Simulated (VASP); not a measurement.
## Si4BN3: single point with PBE

The system is Si4BN3.

```xyz
8
Lattice="0.0000 4.4275 4.1390 3.1370 0.0000 4.1390 3.1370 4.4275 0.0000" Properties=species:S:1:pos:R:3 pbc="T T T"
Si    1.5685    2.2138    2.0695
Si    4.7054    6.6413    4.5341
Si    4.7054    6.6413    7.8831
Si    0.0000    0.0000    0.0000
B     3.1370    4.4275    4.1390
N     3.1370    3.0947    4.1390
N     3.1370    5.7604    4.1390
N     4.7054    6.6413    6.2086
```

The cell was generated, and may not be a known phase.

```yaml
Program: VASP 6.6.1
Task: single point
Functional: PBE
Potentials_or_basis: VASP PAW PBE potentials, release 64 (Si, B, N)
Cutoff: 600 eV
k_mesh: 4 × 4 × 4
Occupations: gaussian, width 0.2 eV
Spin: no spin polarisation
```

```
Pressure               : 0.1 GPa
Largest force          : 0.021 eV/Å
Band gap on the k mesh : zero (bands 17 and 18 overlap by 0.04 eV)
```

Forces in eV/Å, atoms in the order of the input:
```
Si   0.000  0.000  0.000
Si   0.000  0.000 -0.015
Si   0.000  0.000  0.015
Si   0.000  0.000  0.000
B    0.000  0.000  0.000
N    0.000  0.021  0.000
N    0.000 -0.021  0.000
N    0.000  0.000  0.000
```

Stress tensor (GPa, compression positive):
```
-0.09  0.00  0.00
 0.00  0.44  0.00
 0.00  0.00 -0.08
```

Levels at points of the mesh, in eV from the Fermi level:
```csv
k point,band 14,band 15,band 16,band 17,band 18,band 19,band 20,band 21
"(0.00, 0.00, 0.00)",-2.04,-1.55,-0.76,-0.68,1.07,1.15,1.33,2.53
"(0.50, 0.00, 0.00)",-2.38,-1.93,-1.28,-0.61,0.09,1.19,1.58,2.83
"(0.50, 0.50, 0.00)",-2.95,-1.56,-1.35,-0.96,0.27,1.52,1.96,2.75
"(0.50, 0.00, 0.50)",-2.21,-1.29,-0.42,0.11,0.26,0.61,1.27,3.13
"(0.00, 0.50, 0.50)",-2.49,-1.79,-0.84,-0.22,0.62,0.84,1.69,1.85
```

It took 2.1 min on 1 thread of Intel(R) Xeon(R) Processor (Emerald Rapids) (shared host), peak memory 0.31 GiB.

Caveat: the k points lie up to 0.36 Å⁻¹ apart.
